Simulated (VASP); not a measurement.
# InP (F-43m) in VASP: further runs, part 2 of 2

VASP 6.6.1. The steps go on from the part before.

## 3. Single point, r2SCAN

This run uses another cell than the first one, of 25.40 Å³/atom.

The input, POSCAR:

```
InP
1.0
    0.0000000000      2.9395121605      2.9395121605
    2.9395121605      0.0000000000      2.9395121605
    2.9395121605      2.9395121605      0.0000000000
In P
1 1
Direct
    0.0000000000      0.0000000000      0.0000000000
    0.2500000000      0.2500000000      0.2500000000
```

The input, INCAR.step1:

```
SYSTEM = InP
PREC = Accurate
ENCUT = 550
ISMEAR = -5
SIGMA = 0.02
LREAL = .False.
LASPH = .True.
NELM = 120
NBANDS = 16
GGA = PE
ALGO = Normal
EDIFF = 1E-5
LWAVE = .True.
LCHARG = .False.
GGA_COMPAT = .False.
```

The input, INCAR.step2:

```
SYSTEM = InP
PREC = Accurate
ENCUT = 550
EDIFF = 1E-6
ISMEAR = -5
SIGMA = 0.02
LREAL = .False.
LASPH = .True.
NELM = 120
ALGO = Normal
ISIF = 2
LWAVE = .False.
LCHARG = .False.
METAGGA = R2SCAN
LMIXTAU = .True.
NBANDS = 16
ISTART = 1
GGA_COMPAT = .False.
```

The input, KPOINTS:

```
regular mesh
0
Gamma
  8 8 8
  0 0 0
```

Potentials or basis: VASP PAW PBE potentials, release 64 (In_d, P).

Command:

```bash
$ cat potpaw_PBE.64/In_d/POTCAR potpaw_PBE.64/P/POTCAR > POTCAR
$ cp INCAR.step1 INCAR
$ mpirun -np 1 vasp_std > vasp.out
$ cp INCAR.step2 INCAR
$ mpirun -np 1 vasp_std > vasp.out
```

OUTCAR:

```text
SYSTEM = InP
   PREC = Accurate
   ENCUT = 550
   EDIFF = 1E-6
   ISMEAR = -5
   LREAL = .False.
   LASPH = .True.
   NELM = 120
   ISIF = 2
   METAGGA = R2SCAN
   ISTART = 1

 ion  position               nearest neighbor table
   1  0.000  0.000  0.000-   2 2.55   2 2.55   2 2.55   2 2.55
   2  0.250  0.250  0.250-   1 2.55   1 2.55   1 2.55   1 2.55

  LATTYP: Found a face centered cubic cell.
 ALAT       =     5.8790243210

  Lattice vectors:

 A1 = (   0.0000000000,   2.9395121605,   2.9395121605)
 A2 = (   2.9395121605,   0.0000000000,   2.9395121605)
 A3 = (   2.9395121605,   2.9395121605,   0.0000000000)

Analysis of symmetry for initial positions (statically):
=====================================================================
 Subroutine PRICEL returns:
 Original cell was already a primitive cell.

 Routine SETGRP: Setting up the symmetry group for a
 face centered cubic supercell.

 Subroutine GETGRP returns: Found 24 space group operations
 (whereof 24 operations were pure point group operations)
 out of a pool of 48 trial point group operations.

The static configuration has the point symmetry T_d .

Analysis of symmetry for dynamics (positions and initial velocities):
=====================================================================
 Subroutine PRICEL returns:
 Original cell was already a primitive cell.

 Routine SETGRP: Setting up the symmetry group for a
 face centered cubic supercell.

 Subroutine GETGRP returns: Found 24 space group operations
 (whereof 24 operations were pure point group operations)
 out of a pool of 48 trial point group operations.

The dynamic configuration has the point symmetry T_d .

 Subroutine INISYM returns: Found 24 space group operations
 (whereof 24 operations are pure point group operations),
 and found     1 'primitive' translations

[... 112 lines left out ...]
   EFERMI_NEDOS =   21; number of points for ismear=-14 and -15
   IALGO  =     38    algorithm
   IMIX   =      4    mixing-type and parameters
     AMIX     =   0.40;   BMIX     =  1.00
     AMIX_MAG =   1.60;   BMIX_MAG =  1.00
  volume/ion in A,a.u.               =      25.40       171.40
  Fermi-wavevector in a.u.,A,eV,Ry     =   1.158458  2.189169 18.259367  1.342026
  Thomas-Fermi vector in A             =   2.295060
   LORBIT       =      0    0 simple, 1 ext, 2 COOP (PROOUT), +10 PAW based schemes
   METAGGA = R2SCAN    functional components
   LHFCALC =     F    Hartree Fock is set to
   AEXX    =    0.0000 exact exchange contribution
   IVDW    =     0    specifies the selected vdW correction
   LEPSILON=     F    determine dielectric tensor
   LRPA    =     F    only Hartree local field effects (RPA)
 non-spin polarized calculation
 Fermi weights with tetrahedron method with Bloechl corrections
  energy-cutoff  :      550.00
  volume of cell :       50.80
 maximum number of plane-waves:      1524
   NGX = 15   NGY = 15   NGZ = 15

 number of electron      18.0000007 magnetization

 Free energy of the ion-electron system (eV)
  ---------------------------------------------------
  ext. energy  EPLUGINS =         0.00000000
  ---------------------------------------------------
  free energy    TOTEN  =       -32.29573118 eV

  energy without entropy =      -32.29573118  energy(sigma->0) =      -32.29573118

 E-fermi :   4.9137     XC(G=0):  -9.8384

 val. band max:        4.9110222859   @ k =   0.0000   0.0000   0.0000
 cond. band min:       6.0263852042   @ k =   0.0000   0.0000   0.0000
 fundamental gap:      1.1153629183
 Fermi energy:         4.9136539418

 k-point     1 :       0.0000    0.0000    0.0000
  band No.  band energies     occupation
      1      -9.7268      2.00000
      2      -9.7268      2.00000
      3      -9.7268      2.00000
      4      -9.5524      2.00000
      5      -9.5524      2.00000
      6      -7.0245      2.00000
[... 433 lines left out ...]
      3      -9.6537      2.00000
      4      -9.5584      2.00000
      5      -9.5393      2.00000
      6      -4.9242      2.00000
[... 8 lines left out ...]
     15      16.1774      0.00000
     16      16.8523      0.00000

 [... further k-points ...]

------------------------ aborting loop because EDIFF is reached ----------------------------------------

  FORCE on cell =-STRESS in cart. coord.  units (eV):
  Direction    XX          YY          ZZ          XY          YZ          ZX
  --------------------------------------------------------------------------------------
  -------------------------------------------------------------------------------------
  Total        0.2860256      0.2860256      0.2860256      0.0000000      0.0000000      0.0000000
  in kB        9.0211032      9.0211032      9.0211032      0.0000000      0.0000000      0.0000000
  external PRESSURE =       9.0211032 kB  Pullay stress =       0.0000000 kB

 VOLUME and BASIS-vectors are now :
 -----------------------------------------------------------------------------
  energy-cutoff  :      550.00
  volume of cell :       50.80
      direct lattice vectors                 reciprocal lattice vectors
     0.000000000  2.939512161  2.939512161    -0.170096252  0.170096252  0.170096252
     2.939512161  0.000000000  2.939512161     0.170096252 -0.170096252  0.170096252
     2.939512161  2.939512161  0.000000000     0.170096252  0.170096252 -0.170096252

 POSITION                                       TOTAL-FORCE (eV/Angst)
 -----------------------------------------------------------------------------------
      0.00000      0.00000      0.00000         0.000000      0.000000      0.000000
      1.46976      1.46976      1.46976        -0.000000     -0.000000     -0.000000
 -----------------------------------------------------------------------------------
    total drift:                               -0.000000     -0.000000     -0.000000

  FREE ENERGIE OF THE ION-ELECTRON SYSTEM (eV)
  ---------------------------------------------------
  free  energy   TOTEN  =       -32.2957311761 eV

  energy  without entropy=      -32.2957311761  energy(sigma->0) =      -32.29573118
```

OSZICAR.step1:

```text
N       E                     dE             d eps       ncg     rms          rms(c)
DAV:   1     0.115342944478E+03    0.11534E+03   -0.87544E+03   928   0.133E+03
DAV:   2    -0.123504919683E+01   -0.11658E+03   -0.11195E+03  1040   0.304E+02
DAV:   3    -0.861002540377E+01   -0.73750E+01   -0.73412E+01  1232   0.749E+01
DAV:   4    -0.879917979075E+01   -0.18915E+00   -0.18910E+00  1176   0.130E+01
DAV:   5    -0.880768763968E+01   -0.85078E-02   -0.85074E-02  1344   0.239E+00    0.560E+00
DAV:   6    -0.841650684911E+01    0.39118E+00   -0.61768E-01  1488   0.127E+01    0.337E+00
DAV:   7    -0.838811422237E+01    0.28393E-01   -0.16155E-01  1328   0.317E+00    0.125E+00
DAV:   8    -0.838852797167E+01   -0.41375E-03   -0.15490E-02  1160   0.147E+00    0.314E-01
DAV:   9    -0.838914881713E+01   -0.62085E-03   -0.13231E-03  1144   0.398E-01    0.150E-01
DAV:  10    -0.838929544006E+01   -0.14662E-03   -0.24420E-04  1384   0.200E-01    0.991E-02
DAV:  11    -0.838937177384E+01   -0.76334E-04   -0.11471E-04  1096   0.926E-02    0.399E-02
DAV:  12    -0.838937131005E+01    0.46380E-06   -0.73397E-06   816   0.284E-02
   1 F= -.83893713E+01 E0= -.83893713E+01  d E =0.000000E+00
```

It took 63 s on 1 thread of Intel Xeon 8481C, shared host; peak memory 0.19 GiB.

Results:

| Item | Value |
| --- | --- |
| Free energy | -32.2957 eV |
| Pressure | 0.9 GPa |
| Band gap on the k mesh | 1.12 eV |

Caveat: the PAW data sets were made with another functional, which shifts forces and pressure a little; spin-orbit coupling is left out, which moves the levels of the heavy elements.
